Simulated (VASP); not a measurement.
# SnSeO in VASP: a series of runs

Runs on SnSeO. Level: PBE. Tasks: single point.

Program: VASP 6.6.1. These are calculated values, not measurements. Logs are shortened: lines on timing, memory, paths and dates and some standing lists are left out, and cuts for length are marked.

## (1) The cell of the first run

The cell holds a slab with vacuum, 3 atoms: a = 3.413 Å, b = 3.413 Å, c = 29.709 Å, α = 90.00°, β = 90.00°, γ = 120.00°.

## (2) Single point, PBE

File INCAR:

```
SYSTEM = SnSeO
PREC = Accurate
ENCUT = 520
EDIFF = 1E-6
ISMEAR = -1
SIGMA = 0.02
LREAL = .False.
LASPH = .True.
NELM = 120
ALGO = Normal
ISIF = 2
LWAVE = .False.
LCHARG = .False.
LDIPOL = .True.
IDIPOL = 3
DIPOL = 0.5 0.5 0.303
GGA = PE
NBANDS = 20
GGA_COMPAT = .False.
NELMDL = -8
```

File KPOINTS:

```
Automatic mesh
0
Gamma
  2 2 1
  0 0 0
```

File POSCAR:

```
SnSeO
1.0
    3.4132070511      0.0000000000      0.0000000000
   -1.7066035255      2.9559240146      0.0000000000
    0.0000000000      0.0000000000     29.7091691608
Sn O Se
1 1 1
Direct
    0.3333333333      0.6666666667      0.3123265743
    0.6666666667      0.3333333333      0.3466445678
    0.6666666667      0.3333333333      0.2498391937
```

Potentials or basis: VASP PAW PBE potentials, release 64 (Sn_d, O, Se).

Run with:

```console
> cat potpaw_PBE.64/Sn_d/POTCAR potpaw_PBE.64/O/POTCAR potpaw_PBE.64/Se/POTCAR > POTCAR
> mpirun -np 1 vasp_std > vasp.out
```

OUTCAR:

```text
SYSTEM = SnSeO
   PREC = Accurate
   ENCUT = 520
   EDIFF = 1E-6
   ISMEAR = -1
   LREAL = .False.
   LASPH = .True.
   NELM = 120
   ISIF = 2
   GGA = PE
   NELMDL = -8

 ion  position               nearest neighbor table
   1  0.333  0.667  0.312-   2 2.22   2 2.22   2 2.22   3 2.71   3 2.71   3 2.71
   2  0.667  0.333  0.347-   1 2.22   1 2.22   1 2.22
   3  0.667  0.333  0.250-   1 2.71   1 2.71   1 2.71

  LATTYP: Found a hexagonal cell.
 ALAT       =     3.4132070511
 C/A-ratio  =     8.7041801789

  Lattice vectors:

 A1 = (   3.4132070511,   0.0000000000,   0.0000000000)
 A2 = (  -1.7066035255,   2.9559240146,   0.0000000000)
 A3 = (   0.0000000000,   0.0000000000,  29.7091691608)

Analysis of symmetry for initial positions (statically):
=====================================================================
 Subroutine PRICEL returns:
 Original cell was already a primitive cell.

 Routine SETGRP: Setting up the symmetry group for a
 hexagonal supercell.

 Subroutine GETGRP returns: Found  6 space group operations
 (whereof  6 operations were pure point group operations)
 out of a pool of 24 trial point group operations.

The static configuration has the point symmetry C_3v.

Analysis of symmetry for dynamics (positions and initial velocities):
=====================================================================
 Subroutine PRICEL returns:
 Original cell was already a primitive cell.

 Routine SETGRP: Setting up the symmetry group for a
 hexagonal supercell.

 Subroutine GETGRP returns: Found  6 space group operations
 (whereof  6 operations were pure point group operations)
 out of a pool of 24 trial point group operations.

The dynamic configuration has the point symmetry C_3v.

 Subroutine INISYM returns: Found  6 space group operations
 (whereof  6 operations are pure point group operations),
 and found     1 'primitive' translations

----------------------------------------------------------------------------------------

                                     Primitive cell

  volume of cell :     299.7412

  direct lattice vectors                    reciprocal lattice vectors
     3.413207051  0.000000000  0.000000000     0.292979589  0.169151845  0.000000000
    -1.706603526  2.955924015  0.000000000     0.000000000  0.338303689  0.000000000
     0.000000000  0.000000000 29.709169161     0.000000000  0.000000000  0.033659642

  length of vectors
     3.413207051  3.413207051 29.709169161     0.338303689  0.338303689  0.033659642

  position of ions in fractional coordinates (direct lattice)
     0.333333333  0.666666667  0.312326574
     0.666666667  0.333333333  0.346644568
     0.666666667  0.333333333  0.249839194

  ion indices of the primitive-cell ions
   primitive index   ion index
                 1           1
                 2           2
                 3           3

----------------------------------------------------------------------------------------

 KPOINTS: Automatic mesh

Automatic generation of k-mesh.
 Grid dimensions read from file:
 generate k-points for:    2    2    1

 Generating k-lattice:

  Cartesian coordinates                     Fractional coordinates (reciprocal lattice)
     0.146489795  0.084575922  0.000000000     0.500000000 -0.000000000  0.000000000
     0.000000000  0.169151845  0.000000000     0.000000000  0.500000000  0.000000000
     0.000000000  0.000000000  0.033659642     0.000000000  0.000000000  1.000000000

  Length of vectors
     0.169151845  0.169151845  0.033659642

  Shift w.r.t. Gamma in fractional coordinates (k-lattice)
     0.000000000  0.000000000  0.000000000

 Subroutine IBZKPT returns following result:
 ===========================================

 Found      2 irreducible k-points:

 Following reciprocal coordinates:
            Coordinates               Weight
  0.000000  0.000000  0.000000      1.000000
  0.500000  0.000000  0.000000      3.000000
   k-points           NKPTS =      2   k-points in BZ     NKDIM =      2   number of bands    NBANDS=     20
   number of dos      NEDOS =    301   number of ions     NIONS =      3
   total plane-waves  NPLWV = 175616
   dimension x,y,z NGX =    28 NGY =   28 NGZ =  224
   dimension x,y,z NGXF=    56 NGYF=   56 NGZF=  448
   ions per type =               1   1   1
   NGX,Y,Z   is equivalent  to a cutoff of  13.64, 13.64, 12.53 a.u.
   NGXF,Y,Z  is equivalent  to a cutoff of  27.28, 27.28, 25.07 a.u.
 SYSTEM =  SnSeO
   PREC   = accura    normal or accurate (medium, high low for compatibility)
   ISTART =      0    job   : 0-new  1-cont  2-samecut
   ICHARG =      2    charge: 1-file 2-atom 10-const
   ISPIN  =      1    spin polarized calculation?
   LNONCOLLINEAR =      F non collinear calculations
   LSORBIT =      F    spin-orbit coupling
   LASPH  =      T    aspherical Exc in radial PAW
   ENCUT  =  520.0 eV  38.22 Ry    6.18 a.u.   6.35  6.35 55.24*2*pi/ulx,y,z
   NELM   =    120;   NELMIN=  2; NELMDL= -8     # of ELM steps
   EDIFF  = 0.1E-05   stopping-criterion for ELM
   LREAL  =      F    real-space projection
   EDIFFG = 0.1E-04   stopping-criterion for IOM
   NSW    =      0    number of steps for IOM
   IBRION =     -1    ionic relax: 0-MD 1-quasi-New 2-CG
   NFREE  =      0    steps in history (QN), initial steepest desc. (CG)
   ISIF   =      2    stress and relaxation
   ISYM   =      2    0-nonsym 1-usesym 2-fastsym
   POTIM  = 0.5000    time-step for ionic-motion
   TEBEG  =    0.0;   TEEND  =   0.0 temperature during run
   PSTRESS=    0.0 pullay stress
   NELECT =      26.0000    total number of electrons
   NUPDOWN=      -1.0000    fix difference up-down
   EMIN   =  10.00;   EMAX   =-10.00  energy-range for DOS
   EFERMI =   0.00;   METHOD = LEGACY
   ISMEAR =    -1;   SIGMA  =   0.02  broadening in eV -4-tet -1-fermi 0-gaus
   EFERMI_NEDOS =   21; number of points for ismear=-14 and -15
   IALGO  =     38    algorithm
   IMIX   =      4    mixing-type and parameters
     AMIX     =   0.40;   BMIX     =  1.00
     AMIX_MAG =   1.60;   BMIX_MAG =  1.00
  volume/ion in A,a.u.               =      99.91       674.25
  Fermi-wavevector in a.u.,A,eV,Ry     =   0.724687  1.369460  7.145389  0.525171
  Thomas-Fermi vector in A             =   1.815219
   LORBIT       =      0    0 simple, 1 ext, 2 COOP (PROOUT), +10 PAW based schemes
   GGA     = PE    functional components
   LHFCALC =     F    Hartree Fock is set to
   AEXX    =    0.0000 exact exchange contribution
   IVDW    =     0    specifies the selected vdW correction
   LEPSILON=     F    determine dielectric tensor
   LRPA    =     F    only Hartree local field effects (RPA)
 non-spin polarized calculation
  energy-cutoff  :      520.00
  volume of cell :      299.74
 maximum number of plane-waves:      8076
 NGX is ok and might be reduce to    28
   NGX = 13   NGY = 13   NGZ =111

 number of electron      26.0000005 magnetization

 dipolmoment           0.000000      0.000000      0.092792 electrons x Angstroem

 Free energy of the ion-electron system (eV)
  ---------------------------------------------------
  ext. energy  EPLUGINS =         0.00000000
  ---------------------------------------------------
  free energy    TOTEN  =       -11.82258472 eV

  energy without entropy =      -11.80872177  energy(sigma->0) =      -11.81565325

 E-fermi :  -3.4175     XC(G=0):  -2.2797

 val. band max:       -3.4174610435   @ k =   0.0000   0.0000   0.0000
 cond. band min:      -3.4174609706   @ k =   0.0000   0.0000   0.0000
 fundamental gap:      0.0000000729
 Fermi energy:        -3.4174610087

 k-point     1 :       0.0000    0.0000    0.0000
  band No.  band energies     occupation
      1     -25.7023      2.00000
      2     -25.6859      2.00000
      3     -25.6859      2.00000
      4     -25.5892      2.00000
      5     -25.5892      2.00000
      6     -21.9844      2.00000
      7     -18.0088      2.00000
      8     -10.7075      2.00000
      9      -6.4084      2.00000
     10      -6.4084      2.00000
     11      -5.5151      2.00000
     12      -4.3306      2.00000
     13      -3.4175      1.00000
     14      -3.4175      1.00000
     15       0.2925      0.00000
     16       1.1772      0.00000
     17       1.7087      0.00000
     18       2.4337      0.00000
     19       2.4338      0.00000
     20       2.4651      0.00000

 k-point     2 :       0.5000    0.0000    0.0000
  band No.  band energies     occupation
      1     -25.8916      2.00000
      2     -25.7097      2.00000
      3     -25.6135      2.00000
      4     -25.5644      2.00000
      5     -25.5393      2.00000
      6     -21.0603      2.00000
      7     -16.2301      2.00000
      8     -11.9173      2.00000
      9      -8.5954      2.00000
     10      -8.0720      2.00000
     11      -7.3719      2.00000
     12      -4.7067      2.00000
     13      -4.7004      2.00000
     14      -3.0549      0.00000
     15      -1.4541      0.00000
     16       1.3180      0.00000
     17       2.9852      0.00000
     18       3.5269      0.00000
     19       4.6400      0.00000
     20       5.0374      0.00000

------------------------ aborting loop because EDIFF is reached ----------------------------------------

 vacuum level on the upper side and lower side of the slab       (xc-potential included)         0.737        -0.823

  FORCE on cell =-STRESS in cart. coord.  units (eV):
  Direction    XX          YY          ZZ          XY          YZ          ZX
  --------------------------------------------------------------------------------------
  -------------------------------------------------------------------------------------
  Total        4.6057533      4.6057533      2.7602309      0.0000000      0.0000000     -0.0000000
  in kB       24.6186848     24.6186848     14.7539937      0.0000000      0.0000000     -0.0000000
  external PRESSURE =      21.3304544 kB  Pullay stress =       0.0000000 kB

 VOLUME and BASIS-vectors are now :
 -----------------------------------------------------------------------------
  energy-cutoff  :      520.00
  volume of cell :      299.74
      direct lattice vectors                 reciprocal lattice vectors
     3.413207051  0.000000000  0.000000000     0.292979589  0.169151845  0.000000000
    -1.706603526  2.955924015  0.000000000     0.000000000  0.338303689  0.000000000
     0.000000000  0.000000000 29.709169161     0.000000000  0.000000000  0.033659642

 POSITION                                       TOTAL-FORCE (eV/Angst)
 -----------------------------------------------------------------------------------
     -0.00000      1.97062      9.27896        -0.000000      0.000000      2.637660
      1.70660      0.98531     10.29852         0.000000     -0.000000     -0.732211
      1.70660      0.98531      7.42251        -0.000000     -0.000000     -1.905449
 -----------------------------------------------------------------------------------
    total drift:                               -0.000000     -0.000000      0.000705

  FREE ENERGIE OF THE ION-ELECTRON SYSTEM (eV)
  ---------------------------------------------------
  free  energy   TOTEN  =       -11.8225847235 eV

  energy  without entropy=      -11.8087217722  energy(sigma->0) =      -11.81565325

 vacuum level on the upper side and lower side of the slab         2.944         1.331
```

It took 25 s on 1 thread of Intel Xeon 6975P-C (Granite Rapids), shared host; peak memory 0.41 GiB.

Results:

* Free energy: -11.8226 eV
* Largest force: 2.638 eV/Å
* Band gap on the k mesh: zero (filled and empty bands touch)

Forces on the atoms (eV/Å):
```
Sn   0.000  0.000  2.638
O    0.000  0.000 -0.732
Se   0.000  0.000 -1.905
```

Caveat: the k points lie up to 1.06 Å⁻¹ apart, too coarse for converged energies, forces and pressures; spin-orbit coupling is left out, which moves the levels of the heavy elements.

## (3) Single point, PBE

File INCAR:

```
PREC = Accurate
ENCUT = 520
EDIFF = 1E-6
ISMEAR = -1
SIGMA = 0.02
LREAL = F
LASPH = T
NELM = 120
ALGO = Normal
ISIF = 2
LWAVE = F
LCHARG = F
LDIPOL = T
IDIPOL = 3
DIPOL = 0.5 0.5 0.303
GGA = PE
NBANDS = 20
GGA_COMPAT = F
NELMDL = -8
```

File KPOINTS:

```
Automatic mesh
0
Gamma
  6 6 1
```

POSCAR is that of step 2.

Potentials or basis: VASP PAW PBE potentials, release 64 (Sn_d, O, Se).

Run with:

```console
> cat potpaw_PBE.64/Sn_d/POTCAR potpaw_PBE.64/O/POTCAR potpaw_PBE.64/Se/POTCAR > POTCAR
> mpirun -np 1 vasp_std > vasp.out
```

Wall time 49 s (1 thread of Intel Xeon 6975P-C (Granite Rapids), shared host); peak memory 0.42 GiB.

Results (log left out):

```yaml
Free_energy: -13.4013 eV
Largest_force: 0.574 eV/Å
Band_gap_on_the_k_mesh: zero (bands 13 and 14 overlap by 0.41 eV)
```

Forces in eV/Å, atoms in the order of the input:
```
Sn   0.000  0.000  0.233
O    0.000  0.000  0.340
Se   0.000  0.000 -0.574
```

Levels at points of the mesh, in eV from the Fermi level:
```csv
k point,band 11,band 12,band 13,band 14,band 15,band 16
"(0.00, 0.00, 0.00)",-2.42,-1.10,0.42,0.42,3.83,4.85
"(0.50, 0.00, 0.00)",-4.44,-1.46,-0.94,0.41,1.95,4.72
```

Caveat: spin-orbit coupling is left out, which moves the levels of the heavy elements.

The gap in the log of VASP goes by the Fermi energy; the results here count the filled bands.